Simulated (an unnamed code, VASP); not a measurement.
## Two plane-wave programs on Be7Te

The input INCAR:

```
SYSTEM = Be7Te
ALGO = Normal
EDIFF = 1E-7
EDIFFG = -0.08
ENCUT = 600
GGA = PE
IBRION = 2
ISIF = 3
ISMEAR = 0
LASPH = .True.
LCHARG = .False.
LREAL = .False.
LWAVE = .False.
NELM = 60
NSW = 36
PREC = Accurate
SIGMA = 0.2
```

Contents of KPOINTS:

```
k-points
0
Gamma
  5 5 3
  0 0 0
```

File POSCAR:

```
Be7Te
1.0
    3.9600000000      0.0000000000      0.0000000000
   -1.9800000000      3.4294606000      0.0000000000
    0.0000000000      0.0000000000      6.7000000000
Be Te
7 1
Direct
    0.3333000000      0.3333000000      0.2670000000
    0.3333333300      0.6666666700      0.5280000000
    0.0000000000      0.6667000000      0.2670000000
    0.6667000000      0.0000000000      0.2670000000
    0.0000000000      0.3333000000      0.0000000000
    0.6667000000      0.6667000000      0.0000000000
    0.3333000000      0.0000000000      0.0000000000
    0.0000000000      0.0000000000      0.6500000000
```

Input for the unnamed code:

```yaml
crystal:
  lattice:
    - [3.96, 0.0, 0.0]
    - [-1.98, 3.4294606, 0.0]
    - [0.0, 0.0, 6.7]
  atoms:
    - { symbol: Be, position: [0.3333, 0.3333, 0.267] }
    - { symbol: Be, position: [0.33333333, 0.66666667, 0.528] }
    - { symbol: Be, position: [0.0, 0.6667, 0.267] }
    - { symbol: Be, position: [0.6667, 0.0, 0.267] }
    - { symbol: Be, position: [0.0, 0.3333, 0.0] }
    - { symbol: Be, position: [0.6667, 0.6667, 0.0] }
    - { symbol: Be, position: [0.3333, 0.0, 0.0] }
    - { symbol: Te, position: [0.0, 0.0, 0.65] }
basis:
  ecutwfc: 420
kpoints:
  mp_grid: { grid: [5, 5, 3] }
hamiltonian:
  xc: pbe
scf:
  occupations: { method: gaussian, width: 0.2 }
  lower_state_search: "off"
output:
  forces: true
  stress: true
  eigenvalues: true
relax:
  adjacent_minimum: "off"
  f_tol: 0.08
  max_steps: 16
  cell: { stress_tol: 0.8 }
```

Alike in both runs: task relaxation of cell and atoms; functional PBE; k mesh 5 × 5 × 3; occupations gaussian, width 0.2 eV; no spin polarisation.

|  | VASP | unnamed code |
| --- | --- | --- |
| version | VASP 6.6.1 | unnamed code |
| potentials or method | VASP PAW PBE potentials, release 64 (Be, Te) | scalar-relativistic, plane waves, PAW |
| plane-wave cutoff (eV) | 600 | 420 |
| valence electrons in the cell | 20 | 30 |

VASP gave:

```
gap on the k mesh at the Fermi level, each at its own relaxed structure (eV)  : none
relaxed volume (Å³/atom)                                                      : 11.68
relaxed length of the cell vector where the two differ most in proportion (Å) : 7.280
```

Task: Which values does the unnamed code return?

Result: gap on the k mesh at the Fermi level, each at its own relaxed structure (eV): none; relaxed volume (Å³/atom): 11.54; relaxed length of the cell vector where the two differ most in proportion (Å): 7.244.

A gap of «none» marks a metal or a gap that the smearing closes. VASP's potentials hold 20 valence electrons a cell and the unnamed code's 30, so a difference there can come from the potentials and not from the codes.

The k mesh is coarse, so the values compare programs but aren't converged. Neither program's run includes spin-orbit coupling.

Time and hardware:

|  | unnamed code | VASP |
| --- | --- | --- |
| wall time | 17 s | not given |
| run on | 1 thread | 1 core |
| processor | Intel Xeon at 2.7 GHz | Intel Xeon Platinum 8488C (Sapphire Rapids) |
| launch command | `dft run input.yaml --threads 1 --pin off --max-ram 2560MiB --backend cpu --events-out ev --progress --plain --runs-dir out` | `mpirun -np 1 vasp_std > vasp.out` |

Each time is that of a single run on a shared host, so it is rough. The unnamed code's time covers its whole relaxation, of 6 steps. The unnamed code was a development build. These times show the scale of the cost.
